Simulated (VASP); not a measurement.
# TaN (R-3m) in VASP: notebook, part 2 of 2

VASP 6.6.1. The steps go on from the part before.

## (4) Electric field gradients, PBEsol (equal xy, yz and zx shear strains of +2 %)

The input, INCAR:

```
PREC = Accurate
ENCUT = 520
EDIFF = 1E-8
ISMEAR = -1
SIGMA = 0.02
LREAL = False
LASPH = True
NELM = 120
ALGO = Normal
ISIF = 2
LWAVE = False
LCHARG = False
GGA = PS
LEFG = True
NBANDS = 15
GGA_COMPAT = False
```

The input, KPOINTS:

```
Automatic mesh
0
Gamma
  9 9 9
```

The input, POSCAR:

```
TaN
1.0
    0.0435800000      2.2007900000      2.2007900000
    2.2007900000      0.0435800000      2.2007900000
    2.2007900000      2.2007900000      0.0435800000
Ta N
1 1
Direct
    0.5000000000      0.5000000000      0.5000000000
    0.0000000000      0.0000000000      0.0000000000
```

Potentials or basis: VASP PAW PBE potentials, release 64 (Ta_pv, N).

The run is started by

```sh
$ cat potpaw_PBE.64/Ta_pv/POTCAR potpaw_PBE.64/N/POTCAR > POTCAR
$ mpirun -np 1 vasp_std > vasp.out
```

OUTCAR:

```text
PREC = Accurate
   ENCUT = 520
   EDIFF = 1E-8
   ISMEAR = -1
   LREAL = False
   LASPH = True
   NELM = 120
   ISIF = 2
   GGA = PS

 ion  position               nearest neighbor table
   1  0.500  0.500  0.500-   2 2.18   2 2.18   2 2.18   2 2.18   2 2.18   2 2.18
   2  0.000  0.000  0.000-   1 2.18   1 2.18   1 2.18   1 2.18   1 2.18   1 2.18

  LATTYP: Found a trigonal (rhomboedric) cell.
 ALAT       =     3.1126921571
 COS(alpha) =     0.5197000882

  Lattice vectors:

 A1 = (   0.0435800000,   2.2007900000,   2.2007900000)
 A2 = (   2.2007900000,   0.0435800000,   2.2007900000)
 A3 = (   2.2007900000,   2.2007900000,   0.0435800000)

Analysis of symmetry for initial positions (statically):
=====================================================================
 Subroutine PRICEL returns:
 Original cell was already a primitive cell.

 Routine SETGRP: Setting up the symmetry group for a
 trigonal (rhombohedral) supercell.

 Subroutine GETGRP returns: Found 12 space group operations
 (whereof 12 operations were pure point group operations)
 out of a pool of 12 trial point group operations.

The static configuration has the point symmetry D_3d.

Analysis of symmetry for dynamics (positions and initial velocities):
=====================================================================
 Subroutine PRICEL returns:
 Original cell was already a primitive cell.

 Routine SETGRP: Setting up the symmetry group for a
 trigonal (rhombohedral) supercell.

 Subroutine GETGRP returns: Found 12 space group operations
 (whereof 12 operations were pure point group operations)
 out of a pool of 12 trial point group operations.

The dynamic configuration has the point symmetry D_3d.

[... 165 lines left out ...]
     12       9.7398      0.00020
     13      11.5000      0.00000
     14      19.0909      0.00000
[... 401 lines left out ...]
      2     -26.2960      2.00000
      3     -26.2352      2.00000
      4      -8.0134      2.00000
      5       2.7400      2.00000
      6       4.0727      2.00000
      7       4.8919      2.00000
      8       5.0572      2.00000
      9      11.7786      0.00000
     10      13.3153      0.00000
     11      13.3893      0.00000
     12      14.3872      0.00000
     13      17.1292      0.00000
     14      19.0955      0.00000
     15      22.1364      0.00000

 [... further k-points ...]
[... 5 lines left out ...]
  --------------------------------------------------------------------------------------
  -------------------------------------------------------------------------------------
  Total        0.7245940      0.7245940      0.7245940     -0.1495703     -0.1495703     -0.1495703
  in kB       56.1219899     56.1219899     56.1219899    -11.5846695    -11.5846695    -11.5846695
  external PRESSURE =      56.1219899 kB  Pullay stress =       0.0000000 kB

 VOLUME and BASIS-vectors are now :
 -----------------------------------------------------------------------------
  energy-cutoff  :      520.00
  volume of cell :       20.69
      direct lattice vectors                 reciprocal lattice vectors
     0.043580000  2.200790000  2.200790000    -0.234053227  0.229508504  0.229508504
     2.200790000  0.043580000  2.200790000     0.229508504 -0.234053227  0.229508504
     2.200790000  2.200790000  0.043580000     0.229508504  0.229508504 -0.234053227

 POSITION                                       TOTAL-FORCE (eV/Angst)
 -----------------------------------------------------------------------------------
      2.22258      2.22258      2.22258        -0.000000     -0.000000     -0.000000
      0.00000      0.00000      0.00000         0.000000      0.000000      0.000000
 -----------------------------------------------------------------------------------
    total drift:                                0.000000     -0.000000     -0.000000

  FREE ENERGIE OF THE ION-ELECTRON SYSTEM (eV)
  ---------------------------------------------------
  free  energy   TOTEN  =       -23.2036582737 eV

  energy  without entropy=      -23.2026542662  energy(sigma->0) =      -23.20315627

 Electric field gradients (V/A^2)
---------------------------------------------------------------------
 ion       V_xx      V_yy      V_zz      V_xy      V_xz      V_yz
---------------------------------------------------------------------
   1      -0.000     0.000     0.000    -1.496    -1.496    -1.496
   2      -0.000    -0.000    -0.000     1.018     1.018     1.018
---------------------------------------------------------------------

 Electric field gradients after diagonalization (V/A^2)
 (convention: |V_zz| > |V_xx| > |V_yy|)
----------------------------------------------------------------------
 ion       V_xx      V_yy      V_zz     asymmetry (V_yy - V_xx)/ V_zz
----------------------------------------------------------------------
   1       1.496     1.496    -2.993       0.000
   2      -1.018    -1.018     2.037       0.000
----------------------------------------------------------------------

           NMR quadrupolar parameters

 Cq : quadrupolar parameter    Cq=e*Q*V_zz/h
 eta: asymmetry parameters     (V_yy - V_xx)/ V_zz
 Q  : nuclear electric quadrupole moment in mb (millibarn)
----------------------------------------------------------------------
 ion       Cq(MHz)       eta       Q (mb)
----------------------------------------------------------------------
   1      -0.007       0.000       1.000
   2       0.005       0.000       1.000
----------------------------------------------------------------------
```

OSZICAR:

```text
N       E                     dE             d eps       ncg     rms          rms(c)
DAV:   1     0.869834029087E+02    0.86983E+02   -0.88451E+03  2558   0.113E+03
DAV:   2    -0.232844550646E+02   -0.11027E+03   -0.10389E+03  3166   0.303E+02
DAV:   3    -0.259784134326E+02   -0.26940E+01   -0.26767E+01  2830   0.443E+01
DAV:   4    -0.259888568778E+02   -0.10443E-01   -0.10441E-01  3341   0.294E+00
DAV:   5    -0.259889243551E+02   -0.67477E-04   -0.67476E-04  2830   0.207E-01    0.258E+01
DAV:   6    -0.233091245829E+02    0.26798E+01   -0.47503E+00  3093   0.253E+01    0.109E+01
DAV:   7    -0.232405453804E+02    0.68579E-01   -0.47811E-01  3068   0.566E+00    0.738E+00
DAV:   8    -0.232105683491E+02    0.29977E-01   -0.15353E-01  3033   0.311E+00    0.158E+00
DAV:   9    -0.232038740282E+02    0.66943E-02   -0.19898E-02  2788   0.112E+00    0.345E-01
DAV:  10    -0.232037013344E+02    0.17269E-03   -0.11707E-03  3040   0.393E-01    0.635E-02
DAV:  11    -0.232036602235E+02    0.41111E-04   -0.95445E-05  2900   0.110E-01    0.259E-02
DAV:  12    -0.232036585720E+02    0.16515E-05   -0.71832E-06  3026   0.253E-02    0.358E-03
DAV:  13    -0.232036582638E+02    0.30813E-06   -0.62254E-07  2935   0.610E-03    0.234E-03
DAV:  14    -0.232036582787E+02   -0.14810E-07   -0.22692E-08  2851   0.144E-03    0.451E-04
DAV:  15    -0.232036582737E+02    0.49642E-08   -0.11617E-09  1471   0.410E-04
   1 F= -.23203658E+02 E0= -.23203156E+02  d E =-.100401E-02
```

Run time: 28 s. Hardware: 1 thread of AMD EPYC 7R32 (Zen 2), shared host; peak memory 0.13 GiB.

What came out:

```
Free energy                             : -23.2037 eV
Pressure                                : 5.6 GPa
Band gap on the k mesh                  : zero (bands 8 and 9 overlap by 3.59 eV)
Largest electric field gradient by atom : Ta -3.0; N +2.0 V/Å²
```

Levels at points of the mesh, in eV from the Fermi level:
```tsv
k point	band 6	band 7	band 8	band 9	band 10	band 11
(0.00, 0.00, 0.00)	-3.68	-3.68	-2.41	-1.92	-1.92	0.18
```

Electric field gradients, principal values (V/Å²):
```
atom   least  middle  greatest (by size)
1 Ta   1.496   1.496              -2.993
 2 N  -1.018  -1.018               2.037
```

Caveat: the cell differs from its parent crystal (equal xy, yz and zx shear strains of +2 %); the cell stands under pressure; without QUAD_EFG the Cq values of the log hold for a quadrupole moment of 1 mb, not for the nuclei; the PAW data sets were made with another functional, which shifts forces and pressure a little; spin-orbit coupling is left out, which moves the levels of the heavy elements.
